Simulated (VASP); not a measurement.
Wanted: the native input for a VASP 6.6.1 run.

```yaml
Task: single point
Functional: PBEsol
Potentials_or_basis: VASP PAW PBE potentials, release 64 (W_sv, N)
Cutoff: 520 eV
k_mesh: 15 × 15 × 3
Occupations: gaussian, width 0.15 eV
Spin: no spin polarisation
Dipole_correction: no
Further_INCAR_settings: ALGO = Normal; EDIFF = 1e-06; NBANDS = 54
```

The structure of W2N3 lies in POSCAR:

```
W2N3
1.0
   -1.4423307378     -2.4981901192      0.0000000000
    1.4423307378     -2.4981901192      0.0000000000
    0.0000000000      0.0000000000     16.3943955927
W N
4 6
Direct
    0.3333333333      0.3333333333      0.4405026823
    0.6666666667      0.6666666667      0.1327637160
    0.6666666667      0.6666666667      0.9252535688
    0.3333333333      0.3333333333      0.6175146024
    0.3333333333      0.3333333333      0.2005235281
    0.6666666667      0.6666666667      0.3727428702
    0.6666666667      0.6666666667      0.6852744146
    0.3333333333      0.3333333333      0.8574937566
    0.3333333333      0.3333333333      0.0442577559
    0.6666666667      0.6666666667      0.5290086424
```

This cell differs from its parent crystal: the distance across one plane changed.

These files were run (other wordings do the same):

INCAR

```
ALGO = Normal
EDIFF = 1E-6
ENCUT = 520
GGA = PS
ISIF = 2
ISMEAR = 0
LASPH = True
LCHARG = True
LELF = True
LREAL = False
LVHAR = True
LWAVE = False
NBANDS = 54
NELM = 60
PREC = Accurate
SIGMA = 0.15
```

KPOINTS

```
k-points
0
Gamma
  15 15 3
```

Potentials or basis: VASP PAW PBE potentials, release 64 (W_sv, N).

Run with:

```console
$ cat potpaw_PBE.64/W_sv/POTCAR potpaw_PBE.64/N/POTCAR > POTCAR
$ mpirun -np 1 vasp_std > vasp.out
```

It gave:

```
Pressure               : -4.9 GPa
Largest force          : 2.445 eV/Å
Band gap on the k mesh : zero (bands 43 and 44 overlap by 1.11 eV)
```

Caveat: the cell differs from its parent crystal (the distance across one plane changed); the stress differs along the axes, from -17 to 1 GPa; the PAW data sets were made with another functional, which shifts forces and pressure a little; spin-orbit coupling is left out, which moves the levels of the heavy elements.

Wall time 11 min on 1 thread of Intel Xeon 8481C (shared host), peak memory 0.48 GiB.
